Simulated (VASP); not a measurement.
**La2ScN3: single point with PBEsol**

The system is La2ScN3.

```
La Sc N
1.0
     3.48493    0.00000   -0.40420
     0.00000    3.32197    0.00000
    -0.72517    0.00000    8.96784
La Sc N
2 1 3
Direct
  0.80272 0.00000 0.02244
  0.47671 0.00000 0.37011
  0.13871 0.50000 0.69425
  0.36069 0.50000 0.13777
  0.69678 0.50000 0.81038
  0.02420 0.50000 0.46505
```

```yaml
Program: VASP 6.6.1
Task: single point
Functional: PBEsol
Potentials_or_basis: VASP PAW PBE potentials, release 64 (La, Sc_sv, N)
Cutoff: 600 eV
k_mesh: 6 × 6 × 4
Occupations: fermi-dirac, width 0.03 eV
Spin: no spin polarisation
```

The pressure is 0.0 GPa. The largest force is 0.073 eV/Å and the band gap on the k mesh is zero (bands 24 and 25 overlap by 0.22 eV).

Forces on the atoms (eV/Å):
```
La   0.000  0.000 -0.008
La   0.001  0.000  0.006
Sc   0.000  0.000  0.004
N    0.000  0.000  0.002
N    0.008  0.000  0.069
N   -0.008  0.000 -0.073
```

Stress tensor (GPa, compression positive):
```
 0.14  0.00  0.00
 0.00 -0.19  0.00
 0.00  0.00  0.17
```

Levels at points of the mesh, in eV from the Fermi level:
| k point | band 22 | band 23 | band 24 | band 25 | band 26 | band 27 |
| --- | --- | --- | --- | --- | --- | --- |
| (0.00, 0.00, 0.00) | -0.72 | -0.49 | -0.37 | 0.14 | 0.80 | 0.98 |
| (0.50, 0.00, 0.00) | -1.14 | -0.63 | -0.29 | 0.42 | 1.31 | 1.48 |
| (0.00, 0.50, 0.00) | -1.53 | -1.16 | -0.80 | 1.42 | 2.62 | 2.65 |
| (0.50, 0.50, 0.00) | -1.38 | -0.53 | 0.09 | 1.69 | 2.50 | 3.37 |
| (0.00, 0.00, 0.50) | -0.58 | -0.26 | -0.24 | -0.04 | 0.46 | 0.84 |
| (0.50, 0.00, 0.50) | -1.14 | -0.63 | -0.29 | 0.42 | 1.31 | 1.48 |
| (0.00, 0.50, 0.50) | -1.58 | -0.94 | -0.90 | 1.62 | 2.38 | 2.59 |
| (0.50, 0.50, 0.50) | -1.38 | -0.53 | 0.09 | 1.69 | 2.50 | 3.37 |

Wall time 6.5 min on 1 thread of Oxide Virtual Turin-like Processor (shared host), peak memory 0.37 GiB.

Caveat: semilocal functionals underestimate gaps, and a narrow one can read as zero; the PAW data sets were made with another functional, which shifts forces and pressure a little; spin-orbit coupling is left out, which moves the levels of the heavy elements.
